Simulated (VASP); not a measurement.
# Na (P6_3/mmc) in VASP: relaxation of cell and atoms with PBEsol

Aim: the relaxation of cell and atoms of Na with PBEsol.

Program: VASP 6.6.1. These are calculated values, not measurements. Logs are shortened: lines on timing, memory, paths and dates and some standing lists are left out, and cuts for length are marked.

### 1 The cell of the first run

Symmetry: P6_3/mmc, No. 194, hexagonal system. Conventional cell: a = 3.727 Å, b = 3.727 Å, c = 18.129 Å, α = 90.00°, β = 90.00°, γ = 120.00°. Within 4.9 Å of Na (site symmetry -6m2) lie 12 Na at 3.71 to 3.73 Å. Within 4.9 Å of Na (site symmetry 3m) lie 12 Na at 3.71 to 3.73 Å.

This isn't the form of Na at room conditions, which is bcc.

### 2 Relaxation of cell and atoms, PBEsol

INCAR

```
PREC     = Accurate       # precision mode
ENCUT    = 600            # plane-wave cutoff, eV
EDIFF    = 1E-6           # SCF threshold, eV
ISMEAR   = 0              # smearing method
SIGMA    = 0.1            # smearing width, eV
LREAL    = F              # projectors in reciprocal space
LASPH    = T              # aspherical terms in the spheres
NELM     = 80             # most SCF steps
ALGO     = Fast           # electronic algorithm
ISIF     = 3              # what is computed and relaxed
LWAVE    = F              # write WAVECAR
LCHARG   = F              # write CHGCAR
GGA      = PS             # functional
IBRION   = 2              # ionic algorithm
NSW      = 65             # ionic steps
EDIFFG   = -0.01          # ionic threshold
```

KPOINTS

```
Automatic mesh
0
Gamma
  12 12 3
```

POSCAR

```
Na
1.0
    3.7272025461      0.0000000000      0.0000000000
   -1.8636012731      3.2278520900      0.0000000000
    0.0000000000      0.0000000000     18.1289921590
Na
6
Direct
    0.0000000000      0.0000000000      0.0000000000
    0.3333333333      0.6666666667      0.1666666667
    0.6666666667      0.3333333333      0.3333333333
    0.0000000000      0.0000000000      0.5000000000
    0.6666666667      0.3333333333      0.6666666667
    0.3333333333      0.6666666667      0.8333333333
```

Potentials or basis: VASP PAW PBE potentials, release 64 (Na_pv).

Launch:

```bash
$ cat potpaw_PBE.64/Na_pv/POTCAR > POTCAR
$ mpirun -np 1 vasp_std > vasp.out
```

OUTCAR:

```text
PREC = Accurate
   ENCUT = 600
   EDIFF = 1E-6
   ISMEAR = 0
   LREAL = F
   LASPH = T
   NELM = 80
   ISIF = 3
   GGA = PS
   IBRION = 2
   NSW = 65
   EDIFFG = -0.01

 ion  position               nearest neighbor table
   1  0.000  0.000  0.000-
   2  0.333  0.667  0.167-
   3  0.667  0.333  0.333-
   4  0.000  0.000  0.500-
   5  0.667  0.333  0.667-
   6  0.333  0.667  0.833-

  LATTYP: Found a hexagonal cell.
 ALAT       =     3.7272025461
 C/A-ratio  =     4.8639675292

  Lattice vectors:

 A1 = (   3.7272025461,   0.0000000000,   0.0000000000)
 A2 = (  -1.8636012731,   3.2278520900,   0.0000000000)
 A3 = (   0.0000000000,   0.0000000000,  18.1289921590)

Analysis of symmetry for initial positions (statically):
=====================================================================
 Subroutine PRICEL returns:
 Original cell was already a primitive cell.

 Routine SETGRP: Setting up the symmetry group for a
 hexagonal supercell.

 Subroutine GETGRP returns: Found 24 space group operations
 (whereof 12 operations were pure point group operations)
 out of a pool of 24 trial point group operations.

The static configuration has the point symmetry D_3h.
 The point group associated with its full space group is D_6h.

Analysis of symmetry for dynamics (positions and initial velocities):
=====================================================================
 Subroutine PRICEL returns:
 Original cell was already a primitive cell.

 Routine SETGRP: Setting up the symmetry group for a
 hexagonal supercell.

 Subroutine GETGRP returns: Found 24 space group operations
 (whereof 12 operations were pure point group operations)
 out of a pool of 24 trial point group operations.

The dynamic configuration has the point symmetry D_3h.
 The point group associated with its full space group is D_6h.

 Subroutine INISYM returns: Found 24 space group operations
 (whereof 12 operations are pure point group operations),
 and found     1 'primitive' translations

----------------------------------------------------------------------------------------

                                     Primitive cell

  volume of cell :     218.1073

  direct lattice vectors                    reciprocal lattice vectors
     3.727202546  0.000000000  0.000000000     0.268297735  0.154901769  0.000000000
    -1.863601273  3.227852090  0.000000000     0.000000000  0.309803539  0.000000000
     0.000000000  0.000000000 18.128992159     0.000000000  0.000000000  0.055160264

  length of vectors
     3.727202546  3.727202546 18.128992159     0.309803539  0.309803539  0.055160264

  position of ions in fractional coordinates (direct lattice)
     0.000000000  0.000000000  0.000000000
     0.333333333  0.666666667  0.166666667
     0.666666667  0.333333333  0.333333333
     0.000000000  0.000000000  0.500000000
     0.666666667  0.333333333  0.666666667
     0.333333333  0.666666667  0.833333333

  ion indices of the primitive-cell ions
   primitive index   ion index
                 1           1
                 2           2
                 3           3
                 4           4
                 5           5
                 6           6

----------------------------------------------------------------------------------------

 KPOINTS: Automatic mesh

Automatic generation of k-mesh.
 Grid dimensions read from file:
 generate k-points for:   12   12    3

 Generating k-lattice:

  Cartesian coordinates                     Fractional coordinates (reciprocal lattice)
     0.022358145  0.012908481  0.000000000     0.083333333  0.000000000  0.000000000
     0.000000000  0.025816962  0.000000000     0.000000000  0.083333333  0.000000000
     0.000000000  0.000000000  0.018386755     0.000000000  0.000000000  0.333333333

  Length of vectors
     0.025816962  0.025816962  0.018386755

  Shift w.r.t. Gamma in fractional coordinates (k-lattice)
     0.000000000  0.000000000  0.000000000

 Subroutine IBZKPT returns following result:
 ===========================================

 Found     38 irreducible k-points:

 Following reciprocal coordinates:
            Coordinates               Weight
  0.000000  0.000000  0.000000      1.000000
  0.083333  0.000000  0.000000      6.000000
  0.166667  0.000000  0.000000      6.000000
  0.250000  0.000000  0.000000      6.000000
  0.333333  0.000000  0.000000      6.000000
  0.416667  0.000000  0.000000      6.000000
[... 16 lines left out ...]
  0.250000  0.000000  0.333333     12.000000
  0.333333  0.000000  0.333333     12.000000
 [... further k-points ...]
   k-points           NKPTS =     38   k-points in BZ     NKDIM =     38   number of bands    NBANDS=     25
   number of dos      NEDOS =    301   number of ions     NIONS =      6
   total plane-waves  NPLWV = 135000
   dimension x,y,z NGX =    30 NGY =   30 NGZ =  150
   dimension x,y,z NGXF=    60 NGYF=   60 NGZF=  300
   ions per type =               6
   NGX,Y,Z   is equivalent  to a cutoff of  13.38, 13.38, 13.76 a.u.
   NGXF,Y,Z  is equivalent  to a cutoff of  26.76, 26.76, 27.51 a.u.
 SYSTEM =  unknown system
   PREC   = accura    normal or accurate (medium, high low for compatibility)
   ISTART =      0    job   : 0-new  1-cont  2-samecut
   ICHARG =      2    charge: 1-file 2-atom 10-const
   ISPIN  =      1    spin polarized calculation?
   LNONCOLLINEAR =      F non collinear calculations
   LSORBIT =      F    spin-orbit coupling
   LASPH  =      T    aspherical Exc in radial PAW
   ENCUT  =  600.0 eV  44.10 Ry    6.64 a.u.   7.44  7.44 36.21*2*pi/ulx,y,z
   NELM   =     80;   NELMIN=  2; NELMDL= -5     # of ELM steps
   EDIFF  = 0.1E-05   stopping-criterion for ELM
   LREAL  =      F    real-space projection
   EDIFFG = -.1E-01   stopping-criterion for IOM
   NSW    =     65    number of steps for IOM
   IBRION =      2    ionic relax: 0-MD 1-quasi-New 2-CG
   NFREE  =      1    steps in history (QN), initial steepest desc. (CG)
   ISIF   =      3    stress and relaxation
   ISYM   =      2    0-nonsym 1-usesym 2-fastsym
   POTIM  = 0.5000    time-step for ionic-motion
   TEBEG  =    0.0;   TEEND  =   0.0 temperature during run
   PSTRESS=    0.0 pullay stress
   NELECT =      42.0000    total number of electrons
   NUPDOWN=      -1.0000    fix difference up-down
   EMIN   =  10.00;   EMAX   =-10.00  energy-range for DOS
   EFERMI =   0.00;   METHOD = LEGACY
   ISMEAR =     0;   SIGMA  =   0.10  broadening in eV -4-tet -1-fermi 0-gaus
   EFERMI_NEDOS =   21; number of points for ismear=-14 and -15
   IALGO  =     68    algorithm
   IMIX   =      4    mixing-type and parameters
     AMIX     =   0.40;   BMIX     =  1.00
     AMIX_MAG =   1.60;   BMIX_MAG =  1.00
  volume/ion in A,a.u.               =      36.35       245.31
  Fermi-wavevector in a.u.,A,eV,Ry     =   0.945369  1.786488 12.159823  0.893722
  Thomas-Fermi vector in A             =   2.073263
   LORBIT       =      0    0 simple, 1 ext, 2 COOP (PROOUT), +10 PAW based schemes
   GGA     = PS    functional components
   LHFCALC =     F    Hartree Fock is set to
   AEXX    =    0.0000 exact exchange contribution
   IVDW    =     0    specifies the selected vdW correction
   LEPSILON=     F    determine dielectric tensor
   LRPA    =     F    only Hartree local field effects (RPA)
 conjugate gradient relaxation of ions
 non-spin polarized calculation
 RMM-DIIS sequential band-by-band and
 Gauss-broadening in eV      SIGMA  =   0.10
  energy-cutoff  :      600.00
  volume of cell :      218.11
 maximum number of plane-waves:      7332
 NGX is ok and might be reduce to    30

 number of electron      42.0000066 magnetization

 Free energy of the ion-electron system (eV)
  ---------------------------------------------------
  ext. energy  EPLUGINS =         0.00000000
  ---------------------------------------------------
  free energy    TOTEN  =        -8.41067752 eV

  energy without entropy =       -8.39593759  energy(sigma->0) =       -8.40330755

 E-fermi :   0.3380     XC(G=0):  -6.5527

 val. band max:        0.3111167214   @ k =   0.3333   0.1667   0.0000
 cond. band min:       0.3542350102   @ k =   0.4167   0.0833   0.3333
 fundamental gap:      0.0431182888
 Fermi energy:         0.3380214623

 k-point     1 :       0.0000    0.0000    0.0000
  band No.  band energies     occupation
      1     -24.4433      2.00000
      2     -24.4336      2.00000
      3     -24.4336      2.00000
      4     -24.4142      2.00000
      5     -24.4142      2.00000
      6     -24.4097      2.00000
[... 17 lines left out ...]
     24       0.9405      0.00000
     25       1.3936      0.00000

 k-point     2 :       0.0833    0.0000    0.0000
  band No.  band energies     occupation
      1     -24.4424      2.00000
      2     -24.4333      2.00000
      3     -24.4333      2.00000
      4     -24.4151      2.00000
      5     -24.4151      2.00000
      6     -24.4115      2.00000
[... 17 lines left out ...]
     24       1.0322      0.00000
     25       1.4942      0.00000

 k-point     3 :       0.1667    0.0000    0.0000
  band No.  band energies     occupation
      1     -24.4400      2.00000
      2     -24.4327      2.00000
      3     -24.4327      2.00000
      4     -24.4187      2.00000
      5     -24.4186      2.00000
      6     -24.4164      2.00000
[... 552 lines left out ...]
 k-point    23 :       0.2500    0.0000    0.3333
  band No.  band energies     occupation
      1     -24.4362      2.00000
      2     -24.4348      2.00000
      3     -24.4305      2.00000
      4     -24.4279      2.00000
      5     -24.4225      2.00000
      6     -24.4222      2.00000
[... 17 lines left out ...]
     24       1.1573      0.00000
     25       2.9553      0.00000

 k-point    24 :       0.3333    0.0000    0.3333
  band No.  band energies     occupation
      1     -24.4359      2.00000
      2     -24.4352      2.00000
      3     -24.4342      2.00000
      4     -24.4331      2.00000
      5     -24.4296      2.00000
      6     -24.4276      2.00000
[... 17 lines left out ...]
     24       1.8086      0.00000
     25       3.2473      0.00000

 [... further k-points ...]

------------------------ aborting loop because EDIFF is reached ----------------------------------------

  FORCE on cell =-STRESS in cart. coord.  units (eV):
  Direction    XX          YY          ZZ          XY          YZ          ZX
  --------------------------------------------------------------------------------------
  -------------------------------------------------------------------------------------
  Total       -0.0072293     -0.0072293     -0.0422156      0.0000000      0.0000000      0.0000000
  in kB       -0.0531055     -0.0531055     -0.3101084      0.0000000      0.0000000      0.0000000
  external PRESSURE =      -0.1387731 kB  Pullay stress =       0.0000000 kB

 VOLUME and BASIS-vectors are now :
 -----------------------------------------------------------------------------
  energy-cutoff  :      600.00
  volume of cell :      218.11
      direct lattice vectors                 reciprocal lattice vectors
     3.727202546  0.000000000  0.000000000     0.268297735  0.154901769  0.000000000
    -1.863601273  3.227852090  0.000000000     0.000000000  0.309803539  0.000000000
     0.000000000  0.000000000 18.128992159     0.000000000  0.000000000  0.055160264

 POSITION                                       TOTAL-FORCE (eV/Angst)
 -----------------------------------------------------------------------------------
      0.00000      0.00000      0.00000        -0.000000      0.000000     -0.000000
     -0.00000      2.15190      3.02150        -0.000000      0.000000     -0.000031
      1.86360      1.07595      6.04300         0.000000     -0.000000      0.000031
      0.00000      0.00000      9.06450        -0.000000     -0.000000     -0.000000
      1.86360      1.07595     12.08599         0.000000     -0.000000     -0.000031
     -0.00000      2.15190     15.10749        -0.000000      0.000000      0.000031
 -----------------------------------------------------------------------------------
    total drift:                                0.000000      0.000000     -0.000000

  FREE ENERGIE OF THE ION-ELECTRON SYSTEM (eV)
  ---------------------------------------------------
  free  energy   TOTEN  =        -8.4106775163 eV

  energy  without entropy=       -8.3959375916  energy(sigma->0) =       -8.40330755

 reached required accuracy - stopping structural energy minimisation
```

It took 3.2 min on 1 thread of Intel Xeon 6975P-C (Granite Rapids), shared host; peak memory 0.43 GiB.

Results:

```yaml
Free_energy: -8.4107 eV
Pressure_after_relaxing: 0.0 GPa
Band_gap_on_the_k_mesh: zero (bands 21 and 22 overlap by 3.47 eV)
```

Final structure:
```yaml
crystal:
  lattice:
    - [3.72720, 0.00000, 0.00000]
    - [-1.86360, 3.22785, 0.00000]
    - [0.00000, 0.00000, 18.12899]
  atoms:
    - { symbol: Na, position: [0.00000, 0.00000, 0.00000] }
    - { symbol: Na, position: [0.33333, 0.66667, 0.16667] }
    - { symbol: Na, position: [0.66667, 0.33333, 0.33333] }
    - { symbol: Na, position: [0.00000, 0.00000, 0.50000] }
    - { symbol: Na, position: [0.66667, 0.33333, 0.66667] }
    - { symbol: Na, position: [0.33333, 0.66667, 0.83333] }
```

Caveat: the PAW data sets were made with another functional, which shifts forces and pressure a little.

The gap in the log of VASP goes by the Fermi energy; the results here count the filled bands.